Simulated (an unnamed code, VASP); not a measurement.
# YCu: VASP beside the unnamed code

```
Y Cu
1.0
     3.45812    0.00000    0.00000
     0.00000    3.45812    0.00000
     0.00000    0.00000    3.45812
Y Cu
1 1
Cartesian
  -0.2075 -0.2075 -0.2075
  1.9365 1.9365 1.9365
```

Change from the starting cell: shortest bond scaled by 0.76, LAPW.

Alike in both runs: task single point; functional PBEsol; k mesh 9 × 9 × 9; occupations fermi-dirac, width 0.05 eV; no spin polarisation.

|  | VASP | unnamed code |
| --- | --- | --- |
| version | VASP 6.6.1 | unnamed code |
| potentials or method | VASP PAW PBE potentials, release 64 (Y_sv, Cu), cutoff 520 eV | all-electron LAPW, scalar-relativistic |

|  | VASP | unnamed code | unnamed code less VASP |
| --- | --- | --- | --- |
| pressure (GPa) | 8.9 | 8.7 | -0.18 |
| traceless stress, the component that is largest in VASP (GPa) | 8.17 | 7.91 | -0.261 |
| rms of the force components (eV/Å) | 2.270 | 2.223 | -0.0470 |

VASP's potentials were made for PBE, not for PBEsol. Atom by atom the forces differ by 0.047 eV/Å (rms over components). The unnamed code ran all-electron here, and VASP with PAW potentials.

Run times:

|  | VASP | unnamed code |
| --- | --- | --- |
| wall time | not given | 83 s |
| run on | 1 core | 1 thread |
| processor | Intel Xeon 6975P-C (Granite Rapids) | Arm Neoverse V1 |
| launch command | `mpirun -np 1 vasp_std > vasp.out` | `dft run input.yaml --threads 1 --pin off --max-ram 2048MiB --backend cpu --events-out ev --progress --plain --runs-dir out` |

Each time is that of a single run on a host shared with other jobs, which can slow it. A run may also have computed things that aren't shown. The unnamed code was a development build. These times show the scale of the cost.
